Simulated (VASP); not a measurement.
A run of VASP 6.6.1 is set up as follows.

File INCAR:

```
PREC     = Accurate       # precision mode
ENCUT    = 600            # plane-wave cutoff, eV
EDIFF    = 1E-8           # SCF threshold, eV
ISMEAR   = 1              # smearing method
SIGMA    = 0.02           # smearing width, eV
LREAL    = False          # projectors in reciprocal space
LASPH    = True           # aspherical terms in the spheres
NELM     = 60             # most SCF steps
ALGO     = Normal         # electronic algorithm
ISIF     = 3              # what is computed and relaxed
LWAVE    = False          # write WAVECAR
LCHARG   = True           # write CHGCAR
GGA      = PE             # functional
NBANDS   = 17             # bands
IBRION   = 6              # ionic algorithm
NFREE    = 2            
POTIM    = 0.015          # step
NSW      = 1              # ionic steps
```

File KPOINTS:

```
Automatic mesh
0
Gamma
  6 6 6
```

The input POSCAR:

```
TePb
1.0
    0.0000000000      3.2310000000      3.2310000000
    3.2310000000      0.0000000000      3.2310000000
    3.2310000000      3.2310000000      0.0000000000
Te Pb
1 1
Direct
    0.5000000000      0.5000000000      0.5000000000
    0.0000000000      0.0000000000      0.0000000000
```

Potentials or basis: VASP PAW PBE potentials, release 64 (Te, Pb_d).

The run is started by

```sh
$ cat potpaw_PBE.64/Te/POTCAR potpaw_PBE.64/Pb_d/POTCAR > POTCAR
$ mpirun -np 1 vasp_std > vasp.out
```

Predict the elastic constants C11, C12, C44.

131, 7, 14 GPa.

Estimate the Voigt bulk modulus.

48 GPa.

Estimate the highest phonon frequency at Γ, LO-TO splitting left out.

40 cm⁻¹.

Elastic tensor in Voigt notation (GPa, in the Cartesian axes of the cell as first typed):
```
131   7   7   0   0   0
  7 131   7   0   0   0
  7   7 131   0   0   0
  0   0   0  14   0   0
  0   0   0   0  14   0
  0   0   0   0   0  14
```

Pressure term: the cell is under a pressure of 2.1 GPa, the mean of the first three numbers on the first "in kB" line of OUTCAR. With IBRION = 6, VASP's tables follow a convention in which the nine constants of the upper-left block (C11, C12, …, C33) lack the cell's pressure, while stability, moduli and sound speeds follow from the slopes of stress against strain, which include it. So 2.1 GPa was added to those nine, and the others, such as C44, are unchanged. That makes C11 131 GPa in place of 129, and the Voigt bulk modulus 48 GPa in place of 46.

Caveat: the cell is under stress, which shifts elastic constants.

Run time: the PBE elastic-constant run behind this (2 atoms in its input) took 12 min on one MPI rank of Intel Xeon Platinum 8259CL (Skylake/Cascade Lake). The host was shared with other jobs.
